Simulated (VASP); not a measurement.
# AgBi (P1) in VASP: single point with r2SCAN

Aim: the single point of AgBi with r2SCAN.

Everything below comes from runs of VASP 6.6.1. Logs are shortened: lines on timing, memory, paths and dates and some standing lists are left out, and cuts for length are marked.

## Step 1: The cell of the first run

The typed cell holds 2 atoms: a = 4.343 Å, b = 4.388 Å, c = 4.314 Å, α = 61.57°, β = 60.27°, γ = 60.45°.

## Step 2: Single point, r2SCAN

The input, POSCAR:

```
AgBi
1.0
   -0.0141148700      3.0620702300      3.0795254500
    3.0715102200     -0.0681142000      3.1335237600
    3.0279994400      3.0725577600     -0.0246024000
Ag Bi
1 1
Direct
    0.9419180000      0.9489130000      0.0397500000
    0.5162780000      0.5140800000      0.4996730000
```

The input, INCAR.step1:

```
SYSTEM = AgBi
ALGO = Normal
EDIFF = 1E-4
ENCUT = 520
GGA = PE
ISMEAR = -5
LASPH = .True.
LCHARG = .False.
LMAXMIX = 4
LREAL = .False.
LWAVE = .True.
NELM = 100
PREC = Accurate
SIGMA = 0.1
```

The input, INCAR.step2:

```
SYSTEM = AgBi
ALGO = Normal
EDIFF = 1E-7
ENCUT = 520
ISIF = 2
ISMEAR = -1
ISTART = 1
LASPH = .True.
LCHARG = .False.
LMAXMIX = 4
LMIXTAU = .True.
LORBIT = 11
LREAL = .False.
LWAVE = .False.
METAGGA = R2SCAN
NELM = 100
PREC = Accurate
SIGMA = 0.1
```

The input, KPOINTS:

```
Automatic mesh
0
Gamma
  5 5 5
  0.5 0.5 0
```

Potentials or basis: VASP PAW PBE potentials, release 64 (Ag, Bi_d).

Run with:

```sh
> cat potpaw_PBE.64/Ag/POTCAR potpaw_PBE.64/Bi_d/POTCAR > POTCAR
> cp INCAR.step1 INCAR
> mpirun -np 1 vasp_std > vasp.out
> cp INCAR.step2 INCAR
> mpirun -np 1 vasp_std > vasp.out
```

OUTCAR:

```text
SYSTEM = AgBi
   EDIFF = 1E-7
   ENCUT = 520
   ISIF = 2
   ISMEAR = -1
   ISTART = 1
   LASPH = .True.
   LORBIT = 11
   LREAL = .False.
   METAGGA = R2SCAN
   NELM = 100
   PREC = Accurate

 ion  position               nearest neighbor table
   1  0.942  0.949  0.040-   2 2.69   2 3.01   2 3.04   2 3.17   2 3.23   2 3.55
   2  0.516  0.514  0.500-   1 2.69   1 3.01   1 3.04   1 3.17   1 3.23   1 3.55

  LATTYP: Found a triclinic cell.
 ALAT       =     7.5425633514
 B/A-ratio  =     0.5762342551
 C/A-ratio  =     1.7276706543
 COS(alpha) =     0.0020520079
 COS(beta)  =     0.4783719295
 COS(gamma) =     0.8681637240

  Lattice vectors:

 A1 = (   3.0562291800,  -3.0515827000,  -6.1836533000)
 A2 = (   3.0421143100,   0.0104875300,  -3.1041278500)
 A3 = (  -2.9562589200, -12.3373701800,  -2.9763223400)

Analysis of symmetry for initial positions (statically):
=====================================================================
 Subroutine PRICEL returns:
 Original cell was already a primitive cell.

 Routine SETGRP: Setting up the symmetry group for a
 triclinic supercell.

 Subroutine GETGRP returns: Found  1 space group operations
 (whereof  1 operations were pure point group operations)
 out of a pool of  2 trial point group operations.

The static configuration has the point symmetry C_1 .

Analysis of symmetry for dynamics (positions and initial velocities):
=====================================================================
 Subroutine PRICEL returns:
 Original cell was already a primitive cell.

 Routine SETGRP: Setting up the symmetry group for a
 triclinic supercell.

 Subroutine GETGRP returns: Found  1 space group operations
 (whereof  1 operations were pure point group operations)
 out of a pool of  2 trial point group operations.

The dynamic configuration has the point symmetry C_1 .

 Subroutine INISYM returns: Found  1 space group operations
 (whereof  1 operations are pure point group operations),
 and found     1 'primitive' translations

----------------------------------------------------------------------------------------

                                     Primitive cell

  volume of cell :      59.1190

  direct lattice vectors                    reciprocal lattice vectors
    -0.014114870  3.062070230  3.079525450    -0.162828560  0.161773361  0.163122634
     3.071510220 -0.068114200  3.133523760     0.161324764 -0.157723551  0.157568975
     3.027999440  3.072557760 -0.024602400     0.165849118  0.160744055 -0.159072771

  length of vectors
     4.342804430  4.388369370  4.313930583     0.281589691  0.275191533  0.280443804

  position of ions in fractional coordinates (direct lattice)
     0.941918000  0.948913000  0.039750000
     0.516278000  0.514080000  0.499673000

  ion indices of the primitive-cell ions
   primitive index   ion index
                 1           1
                 2           2

----------------------------------------------------------------------------------------

 KPOINTS: Automatic mesh

Automatic generation of k-mesh.
 Grid dimensions read from file:
 generate k-points for:    5    5    5

 Generating k-lattice:

  Cartesian coordinates                     Fractional coordinates (reciprocal lattice)
    -0.032565712  0.032354672  0.032624527     0.200000000 -0.000000000 -0.000000000
     0.032264953 -0.031544710  0.031513795     0.000000000  0.200000000  0.000000000
     0.033169824  0.032148811 -0.031814554    -0.000000000  0.000000000  0.200000000

  Length of vectors
     0.056317938  0.055038307  0.056088761

  Shift w.r.t. Gamma in fractional coordinates (k-lattice)
     0.500000000  0.500000000  0.000000000

 Subroutine IBZKPT returns following result:
 ===========================================

 Found     63 irreducible k-points:

 Following reciprocal coordinates:
            Coordinates               Weight
  0.100000  0.100000 -0.000000      2.000000
  0.300000  0.100000 -0.000000      2.000000
  0.500000  0.100000  0.000000      2.000000
 -0.300000  0.100000  0.000000      2.000000
 -0.100000  0.100000 -0.000000      2.000000
  0.100000  0.300000 -0.000000      2.000000
[... 16 lines left out ...]
 -0.100000  0.300000  0.200000      2.000000
  0.100000  0.500000  0.200000      2.000000
 [... further k-points ...]
   k-points           NKPTS =     63   k-points in BZ     NKDIM =     63   number of bands    NBANDS=     17
   number of dos      NEDOS =    301   number of ions     NIONS =      2
   total plane-waves  NPLWV =  36864
   dimension x,y,z NGX =    32 NGY =   36 NGZ =   32
   dimension x,y,z NGXF=    64 NGYF=   72 NGZF=   64
   ions per type =               1   1
   NGX,Y,Z   is equivalent  to a cutoff of  12.25, 13.64, 12.33 a.u.
   NGXF,Y,Z  is equivalent  to a cutoff of  24.50, 27.28, 24.66 a.u.
 SYSTEM =  AgBi
   PREC   = accura    normal or accurate (medium, high low for compatibility)
   ISTART =      1    job   : 0-new  1-cont  2-samecut
   ICHARG =      0    charge: 1-file 2-atom 10-const
   ISPIN  =      1    spin polarized calculation?
   LNONCOLLINEAR =      F non collinear calculations
   LSORBIT =      F    spin-orbit coupling
   LASPH  =      T    aspherical Exc in radial PAW
   ENCUT  =  520.0 eV  38.22 Ry    6.18 a.u.   8.07  8.16  8.02*2*pi/ulx,y,z
   NELM   =    100;   NELMIN=  2; NELMDL=  0     # of ELM steps
   EDIFF  = 0.1E-06   stopping-criterion for ELM
   LREAL  =      F    real-space projection
   EDIFFG = 0.1E-05   stopping-criterion for IOM
   NSW    =      0    number of steps for IOM
   IBRION =     -1    ionic relax: 0-MD 1-quasi-New 2-CG
   NFREE  =      0    steps in history (QN), initial steepest desc. (CG)
   ISIF   =      2    stress and relaxation
   ISYM   =      2    0-nonsym 1-usesym 2-fastsym
   POTIM  = 0.5000    time-step for ionic-motion
   TEBEG  =    0.0;   TEEND  =   0.0 temperature during run
   PSTRESS=    0.0 pullay stress
   NELECT =      26.0000    total number of electrons
   NUPDOWN=      -1.0000    fix difference up-down
   EMIN   =  10.00;   EMAX   =-10.00  energy-range for DOS
   EFERMI =   0.00;   METHOD = LEGACY
   ISMEAR =    -1;   SIGMA  =   0.10  broadening in eV -4-tet -1-fermi 0-gaus
   EFERMI_NEDOS =   21; number of points for ismear=-14 and -15
   IALGO  =     38    algorithm
   IMIX   =      4    mixing-type and parameters
     AMIX     =   0.40;   BMIX     =  1.00
     AMIX_MAG =   1.60;   BMIX_MAG =  1.00
  volume/ion in A,a.u.               =      29.56       199.48
  Fermi-wavevector in a.u.,A,eV,Ry     =   1.244965  2.352642 21.088170  1.549937
  Thomas-Fermi vector in A             =   2.379208
   LORBIT       =     11    0 simple, 1 ext, 2 COOP (PROOUT), +10 PAW based schemes
   METAGGA = R2SCAN    functional components
   LHFCALC =     F    Hartree Fock is set to
   AEXX    =    0.0000 exact exchange contribution
   IVDW    =     0    specifies the selected vdW correction
   LEPSILON=     F    determine dielectric tensor
   LRPA    =     F    only Hartree local field effects (RPA)
 non-spin polarized calculation
  energy-cutoff  :      520.00
  volume of cell :       59.12
 maximum number of plane-waves:      1604
   NGX = 17   NGY = 17   NGZ = 17

 number of electron      25.9999999 magnetization

 Free energy of the ion-electron system (eV)
  ---------------------------------------------------
  ext. energy  EPLUGINS =         0.00000000
  ---------------------------------------------------
  free energy    TOTEN  =       -79.06394305 eV

  energy without entropy =      -79.01579498  energy(sigma->0) =      -79.03986901

 E-fermi :   5.5085     XC(G=0): -10.4763

 val. band max:        5.5034123148   @ k =  -0.3000  -0.1000   0.4000
 cond. band min:       5.5172582902   @ k =   0.3000  -0.3000   0.2000
 fundamental gap:      0.0138459754
 Fermi energy:         5.5085068027

 k-point     1 :       0.1000    0.1000   -0.0000
  band No.  band energies     occupation
      1     -17.8617      2.00000
      2     -17.8237      2.00000
      3     -17.8183      2.00000
      4     -17.8159      2.00000
      5     -17.8064      2.00000
      6      -6.3455      2.00000
[... 9 lines left out ...]
     16      12.8108      0.00000
     17      12.8989      0.00000

 k-point     2 :       0.3000    0.1000   -0.0000
  band No.  band energies     occupation
      1     -17.8609      2.00000
      2     -17.8195      2.00000
      3     -17.8139      2.00000
      4     -17.8125      2.00000
      5     -17.8027      2.00000
      6      -5.9031      2.00000
[... 9 lines left out ...]
     16      11.1513      0.00000
     17      12.7104      0.00000

 k-point     3 :       0.5000    0.1000    0.0000
  band No.  band energies     occupation
      1     -17.8603      2.00000
      2     -17.8195      2.00000
      3     -17.8113      2.00000
      4     -17.8084      2.00000
      5     -17.7965      2.00000
      6      -5.4336      2.00000
[... 9 lines left out ...]
     16      10.7499      0.00000
     17      11.8155      0.00000

 k-point     4 :      -0.3000    0.1000    0.0000
  band No.  band energies     occupation
      1     -17.8604      2.00000
      2     -17.8196      2.00000
      3     -17.8138      2.00000
      4     -17.8136      2.00000
      5     -17.7968      2.00000
      6      -5.7092      2.00000
[... 9 lines left out ...]
     16      11.1959      0.00000
     17      11.7691      0.00000
[... 343 lines left out ...]
      1     -17.8600      2.00000
      2     -17.8195      2.00000
      3     -17.8160      2.00000
      4     -17.8049      2.00000
      5     -17.7935      2.00000
      6      -5.3514      2.00000
[... 9 lines left out ...]
     16      11.6410      0.00000
     17      13.7493      0.00000

 k-point    23 :      -0.1000    0.3000    0.2000
  band No.  band energies     occupation
      1     -17.8592      2.00000
      2     -17.8245      2.00000
      3     -17.8194      2.00000
      4     -17.8069      2.00000
      5     -17.7934      2.00000
      6      -5.6694      2.00000
[... 9 lines left out ...]
     16      11.5297      0.00000
     17      13.1288      0.00000

 k-point    24 :       0.1000    0.5000    0.2000
  band No.  band energies     occupation
      1     -17.8575      2.00000
      2     -17.8260      2.00000
      3     -17.8141      2.00000
      4     -17.8076      2.00000
      5     -17.7941      2.00000
      6      -5.5216      2.00000
[... 9 lines left out ...]
     16      11.0718      0.00000
     17      12.9610      0.00000

 [... further k-points ...]
[... 5 lines left out ...]
  --------------------------------------------------------------------------------------
  -------------------------------------------------------------------------------------
  Total       -1.8025760     -2.0004868     -0.1050238     -0.0193718     -0.2062151     -0.0942875
  in kB      -48.8514323    -54.2149929     -2.8462403     -0.5249923     -5.5886135     -2.5552755
  external PRESSURE =     -35.3042218 kB  Pullay stress =       0.0000000 kB

 VOLUME and BASIS-vectors are now :
 -----------------------------------------------------------------------------
  energy-cutoff  :      520.00
  volume of cell :       59.12
      direct lattice vectors                 reciprocal lattice vectors
    -0.014114870  3.062070230  3.079525450    -0.162828560  0.161773361  0.163122634
     3.071510220 -0.068114200  3.133523760     0.161324764 -0.157723551  0.157568975
     3.027999440  3.072557760 -0.024602400     0.165849118  0.160744055 -0.159072771

 POSITION                                       TOTAL-FORCE (eV/Angst)
 -----------------------------------------------------------------------------------
      3.02166      2.94172      5.87312         0.095259      0.058847      1.053099
      3.08472      3.08114      3.18848        -0.095259     -0.058847     -1.053099
 -----------------------------------------------------------------------------------
    total drift:                                0.000013      0.000044     -0.000112

  FREE ENERGIE OF THE ION-ELECTRON SYSTEM (eV)
  ---------------------------------------------------
  free  energy   TOTEN  =       -79.0639430502 eV

  energy  without entropy=      -79.0157949792  energy(sigma->0) =      -79.03986901

 total charge

# of ion       s       p       d       tot
------------------------------------------
    1        0.453   0.221   9.167   9.841
    2        1.483   1.326   9.899  12.707
--------------------------------------------------
tot          1.935   1.547  19.067  22.548
```

Wall time 2.8 min (1 thread of AMD EPYC 7R13 (Zen 3), shared host); peak memory 0.21 GiB.

What came out:

| Property | Result |
| --- | --- |
| Free energy | -79.0639 eV |
| Pressure | -3.5 GPa |
| Largest force | 1.059 eV/Å |
| Band gap on the k mesh | zero (bands 13 and 14 overlap by 2.50 eV) |
| Valence electrons inside the program's atomic spheres | Ag 9.84; Bi 12.71 |

Forces on the atoms (eV/Å):
```
Ag   0.095  0.059  1.053
Bi  -0.095 -0.059 -1.053
```

Caveat: the cell stands under tension; the PAW data sets were made with another functional, which shifts forces and pressure a little; spin-orbit coupling is left out, which moves the levels of the heavy elements; tetrahedron occupations give inexact forces and stress in metals.
